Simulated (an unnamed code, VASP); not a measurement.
# SiW3 in VASP and in the unnamed code

File INCAR:

```
SYSTEM = SiW3
PREC     = Accurate       ! precision mode
ENCUT    = 520            ! plane-wave cutoff, eV
EDIFF    = 1E-6           ! SCF threshold, eV
ISMEAR   = 0              ! smearing method
SIGMA    = 0.15           ! smearing width, eV
LREAL    = .False.        ! projectors in reciprocal space
LASPH    = .True.         ! aspherical terms in the spheres
NELM     = 60             ! most SCF steps
ALGO     = Fast           ! electronic algorithm
ISIF     = 2              ! what is computed and relaxed
LWAVE    = .False.        ! write WAVECAR
LCHARG   = .True.         ! write CHGCAR
GGA      = PE             ! functional
LELF     = .True.         ! ELF
LVHAR    = .True.       
NBANDS   = 31             ! bands
```

KPOINTS

```
Automatic mesh
0
Gamma
  14 14 14
  0 0 0
```

The input POSCAR:

```
SiW3
1.0
   -2.6037661906      2.6363132680      2.6363132680
    2.6037661906     -2.5712191132      2.5712191132
    2.6037661906      2.5712191132     -2.5712191132
Si W
1 3
Direct
    0.0000000000      0.0000000000      0.0000000000
    0.5000000000      0.5000000000      0.0000000000
    0.5000000000      0.0000000000      0.5000000000
    0.0000000000      0.5000000000      0.5000000000
```

Input for the unnamed code:

```yaml
crystal:
  lattice:
    - [-2.6037661906, 2.636313268, 2.636313268]
    - [2.6037661906, -2.5712191132, 2.5712191132]
    - [2.6037661906, 2.5712191132, -2.5712191132]
  atoms:
    - { symbol: Si, position: [0.0, 0.0, 0.0] }
    - { symbol: W, position: [0.5, 0.5, 0.0] }
    - { symbol: W, position: [0.5, 0.0, 0.5] }
    - { symbol: W, position: [0.0, 0.5, 0.5] }
basis:
  ecutwfc: 420
kpoints:
  mp_grid: { grid: [14, 14, 14] }
hamiltonian:
  xc: pbe
scf:
  occupations: { method: gaussian, width: 0.15 }
output:
  forces: true
  stress: true
  eigenvalues: true
```

Change from the starting cell: strain +0.0250 x Voigt [0, 0, 0, 1, 0, 0], atoms carried along.

Alike in both runs: task single point; functional PBE; k mesh 14 × 14 × 14; occupations gaussian, width 0.15 eV; no spin polarisation.

|  | VASP | unnamed code |
| --- | --- | --- |
| version | VASP 6.6.1 | unnamed code |
| potentials or method | VASP PAW PBE potentials, release 64 (Si, W_sv) | scalar-relativistic, plane waves, PAW |
| plane-wave cutoff (eV) | 520 | 420 |
| valence electrons in the cell | 46 | 46 |

```tsv
	VASP	unnamed code	unnamed code less VASP
gap on the k mesh at the Fermi level (eV)	none	none	-
pressure (GPa)	0.3	0.0	-0.34
traceless stress, the component that is largest in VASP (GPa)	2.31	2.31	+0.002
```

A gap of «none» marks a metal or a gap that the smearing closes.

Neither program's run includes spin-orbit coupling.

How long it took:

- unnamed code: 45 s of wall time on 1 thread of an Intel Xeon Platinum 8259CL (Skylake/Cascade Lake), started by `dft run input.yaml --threads 1 --pin off --max-ram 2560MiB --backend cpu --events-out ev --progress --plain --runs-dir out`.

Each run was timed once on a host shared with other jobs, which can slow it. A run may also have computed things that aren't shown. The unnamed code was a development build.
